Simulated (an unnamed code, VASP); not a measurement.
CdSe in VASP and in the unnamed code

The input POSCAR:

```
CdSe
1.0
    0.0000000000      6.1405423972      6.1405423972
    6.1405423972      0.0000000000      6.1405423972
    6.1405423972      6.1405423972      0.0000000000
Cd Se
8 8
Direct
    0.0000000000      0.0000000000      0.0000000000
    0.0000000000      0.0000000000      0.5000000000
    0.0000000000      0.5000000000      0.0000000000
    0.0000000000      0.5000000000      0.5000000000
    0.5000000000      0.0000000000      0.0000000000
    0.5000000000      0.0000000000      0.5000000000
    0.5000000000      0.5000000000      0.0000000000
    0.5000000000      0.5000000000      0.5000000000
    0.3750000000      0.3750000000      0.3750000000
    0.3750000000      0.3750000000      0.8750000000
    0.3750000000      0.8750000000      0.3750000000
    0.3750000000      0.8750000000      0.8750000000
    0.8750000000      0.3750000000      0.3750000000
    0.8750000000      0.3750000000      0.8750000000
    0.8750000000      0.8750000000      0.3750000000
    0.8750000000      0.8750000000      0.8750000000
```

File INCAR.step1:

```
PREC = Accurate
ENCUT = 440
ISMEAR = 0
SIGMA = 0.01
LREAL = F
LASPH = T
NELM = 120
NBANDS = 86
GGA = PE
ALGO = Normal
EDIFF = 1E-5
LWAVE = T
LCHARG = F
GGA_COMPAT = F
```

Contents of INCAR.step2:

```
PREC = Accurate
ENCUT = 440
EDIFF = 1E-7
ISMEAR = 0
SIGMA = 0.01
LREAL = F
LASPH = T
NELM = 120
ALGO = Normal
ISIF = 2
LWAVE = F
LCHARG = F
METAGGA = R2SCAN
LMIXTAU = T
LEFG = T
NBANDS = 86
ISTART = 1
GGA_COMPAT = F
```

The input KPOINTS:

```
regular mesh
0
Gamma
  3 3 3
```

Input for the unnamed code:

```yaml
crystal:
  lattice:
    - [0.0, 6.1405423972, 6.1405423972]
    - [6.1405423972, 0.0, 6.1405423972]
    - [6.1405423972, 6.1405423972, 0.0]
  atoms:
    - { symbol: Cd, position: [0.0, 0.0, 0.0] }
    - { symbol: Cd, position: [0.0, 0.0, 0.5] }
    - { symbol: Cd, position: [0.0, 0.5, 0.0] }
    - { symbol: Cd, position: [0.0, 0.5, 0.5] }
    - { symbol: Cd, position: [0.5, 0.0, 0.0] }
    - { symbol: Cd, position: [0.5, 0.0, 0.5] }
    - { symbol: Cd, position: [0.5, 0.5, 0.0] }
    - { symbol: Cd, position: [0.5, 0.5, 0.5] }
    - { symbol: Se, position: [0.375, 0.375, 0.375] }
    - { symbol: Se, position: [0.375, 0.375, 0.875] }
    - { symbol: Se, position: [0.375, 0.875, 0.375] }
    - { symbol: Se, position: [0.375, 0.875, 0.875] }
    - { symbol: Se, position: [0.875, 0.375, 0.375] }
    - { symbol: Se, position: [0.875, 0.375, 0.875] }
    - { symbol: Se, position: [0.875, 0.875, 0.375] }
    - { symbol: Se, position: [0.875, 0.875, 0.875] }
kpoints:
  mp_grid: { grid: [3, 3, 3] }
scf:
  occupations: { method: fixed }
hamiltonian:
  xc: r2scan
  pseudopotentials: { kind: paw, paw: { folder: soft_1 } }
output:
  forces: true
  efg: { contact_densities: true }
  core_levels:
    shells: { Cd: "3d", Se: "3d" }
    counted_from: valence_top
    eps_inf: [8.055, 8.055, 8.055]
```

Alike in both runs: task electric field gradients; functional r2SCAN; k mesh 3 × 3 × 3; no spin polarisation.

|  | VASP | unnamed code |
| --- | --- | --- |
| version | VASP 6.6.1 | unnamed code |
| potentials or method | VASP PAW PBE potentials, release 64 (Cd, Se) | plane-wave PAW, scalar-relativistic |
| plane-wave cutoff (eV) | 440 | 500 |
| occupations | gaussian, width 0.01 eV | fixed |
| valence electrons in the cell | 144 | 288 |

```tsv
	VASP	unnamed code	unnamed code less VASP
gap on the k mesh at the Fermi level (eV)	1.02	1.02	+0.004
```

VASP's potentials were made for PBE, not for r2SCAN. VASP's potentials hold 144 valence electrons a cell and the unnamed code's 288, so a difference there can come from the potentials and not from the codes.

Time and hardware:

|  | VASP | unnamed code |
| --- | --- | --- |
| wall time | not given | 107 s |
| run on | 1 core | 3 threads |
| processor | Intel Xeon 8259CL | Intel Xeon at 2.3 GHz |
| launch command | `mpirun -np 1 vasp_std > vasp.out` | `dft run input.yaml --threads 3 --pin off --max-ram 5120MiB --backend cpu --events-out ev --progress --plain --runs-dir out` |

Each time is that of a single run on a host shared with other jobs, which can slow it. A time includes anything else that the run computed. The unnamed code was a development build.
